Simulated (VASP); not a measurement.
Crystal: SnBi2O.

```
CELL_PARAMETERS angstrom
2.55636 -3.30855 0.00000
2.55636 3.30855 0.00000
0.00000 0.00000 6.03570
ATOMIC_POSITIONS crystal
Sn 0.00000 0.00000 0.00000
Bi 0.50000 0.50000 0.79870
Bi 0.50000 0.50000 0.20130
O 0.00000 0.00000 0.50000
```

The cell was generated, and may not be a known phase.

| Item | Value |
| --- | --- |
| Program | VASP 6.6.1 |
| Task | relaxation of cell and atoms |
| Functional | PBE |
| Potentials or basis | VASP PAW PBE potentials, release 64 (Sn_d, Bi_d, O) |
| Cutoff | 600 eV |
| k mesh | 4 × 4 × 4 |
| Occupations | gaussian, width 0.1 eV |
| Spin | no spin polarisation |

At the start: pressure 17.2 GPa; volume 25.52 Å³/atom.

Problem. How do energy, volume and symmetry change on relaxing?

Solution. Over 36 steps the energy falls by 1241.6 meV/atom and the volume is 23.37 Å³/atom (-8.5 %); space group Cmmm (No. 65, to 0.1 Å) before and after.

Step by step:
```tsv
step	energy change (eV)	largest force (eV/Å)	pressure (GPa)	volume (Å³)
1	0.0000	10.8451	17.20	102.10
2	-1.5388	0.4860	-9.82	146.07
3	-2.6795	0.3355	-6.67	120.39
4	-2.7269	0.4088	-6.06	118.85
5	-2.7573	1.2966	-2.91	113.32
6	-2.7797	0.8188	-4.45	115.64
7	-2.7801	0.8909	-4.21	115.23
8	-3.1231	0.8962	-2.26	105.61
9	-3.2833	0.7649	2.00	96.08
10	-3.5187	0.2804	0.88	95.33
11	-3.6041	2.9887	5.37	91.64
12	-3.7104	0.6578	1.55	93.92
13	-3.7209	1.2702	2.47	93.26
14	-3.7900	1.3503	2.30	93.41
15	-3.9796	1.5834	2.02	93.68
16	-4.2360	2.1190	2.59	93.38
17	-3.5148	5.0282	13.65	89.21
18	-4.1345	3.0656	4.39	92.82
19	-4.4370	1.9900	1.00	95.09
20	-4.5942	0.7847	-2.48	98.03
21	-4.5967	0.7102	-2.75	98.28
22	-4.6434	0.6898	-1.82	96.56
23	-4.7164	0.6413	1.58	91.50
24	-4.7177	0.6197	2.25	90.65
25	-4.7615	0.4083	1.96	90.60
26	-4.8316	0.2572	1.57	90.35
27	-4.8914	0.2745	0.35	92.07
28	-4.9288	0.4708	-1.00	94.44
29	-4.9299	0.5005	-1.20	94.86
30	-4.9539	0.2417	0.23	93.72
31	-4.9539	0.2469	0.20	93.74
32	-4.9628	0.1304	-0.16	93.92
33	-4.9647	0.0585	-0.40	94.05
34	-4.9661	0.0096	0.18	93.35
35	-4.9661	0.0033	0.13	93.40
36	-4.9666	0.0047	0.03	93.47
```

Final structure:
```
CELL_PARAMETERS angstrom
3.03679 -1.78725 0.00000
3.03679 1.78725 0.00000
0.00000 0.00000 8.61081
ATOMIC_POSITIONS crystal
Sn 0.00000 0.00000 0.00000
Bi 0.50000 0.50000 0.69982
Bi 0.50000 0.50000 0.30018
O 0.00000 0.00000 0.50000
```

Caveat: the k points lie up to 0.51 Å⁻¹ apart in the final cell, too coarse for converged energies and pressures of a metal; a cell axis changed by over 15 % at a fixed basis, so the end point is rough.

The PBE cell relaxation behind this (4 atoms in its input) took 64 min on one MPI rank of AMD EPYC 7R43 (Zen 3). Command: `mpirun -np 1 vasp_std > vasp.out`. The host was shared, so the time is rough.
